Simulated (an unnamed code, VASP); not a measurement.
# One calculation of ZnO, two programs

```
Zn O
1.0
     3.23535   -0.07846    0.00000
    -1.68562    2.84113    0.00000
     0.00000    0.00000    5.21091
Zn O
2 2
Direct
  0.33907 0.66656 0.49963
  0.66093 0.33344 0.99963
  0.65782 0.33252 0.37938
  0.34218 0.66748 0.87938
```

Change from the starting cell: shear_xy strain -4.8%.

Alike in both runs: task single point; functional PBE; k mesh 12 × 12 × 6; occupations fermi-dirac, width 0.02 eV; no spin polarisation.

|  | VASP | unnamed code |
| --- | --- | --- |
| version | VASP 6.6.1 | unnamed code |
| potentials or method | VASP PAW PBE potentials, release 64 (Zn, O) | plane waves, PAW |
| plane-wave cutoff (eV) | 520 | 420 |
| valence electrons in the cell | 36 | 36 |

The unnamed code gave:

| Property | Result |
| --- | --- |
| gap on the k mesh at the Fermi level (eV) | 0.75 |
| pressure (GPa) | 6.0 |
| traceless stress, the component that is largest in VASP (GPa) | 1.83 |
| rms of the force components (eV/Å) | 0.008 |

Task: What did VASP give for the same quantities?

Result: gap on the k mesh at the Fermi level (eV): 0.74; pressure (GPa): 7.1; traceless stress, the component that is largest in VASP (GPa): 1.80; rms of the force components (eV/Å): 0.012.

Atom by atom the forces differ by 0.004 eV/Å (rms over components). With one functional, cell and mesh, what is left measures potentials, basis and numerics.

Cost of the runs:

- unnamed code: 9.8 s of wall time on 4 threads of an Arm Neoverse V2, started by `dft run input.yaml --threads 4 --pin off --max-ram 4608MiB --backend cpu --events-out ev --progress --plain --runs-dir out`.

Each time is that of a single run on a host shared with other jobs, which can slow it. A time includes anything else that the run computed. The unnamed code was a development build. These times show the scale of the cost.
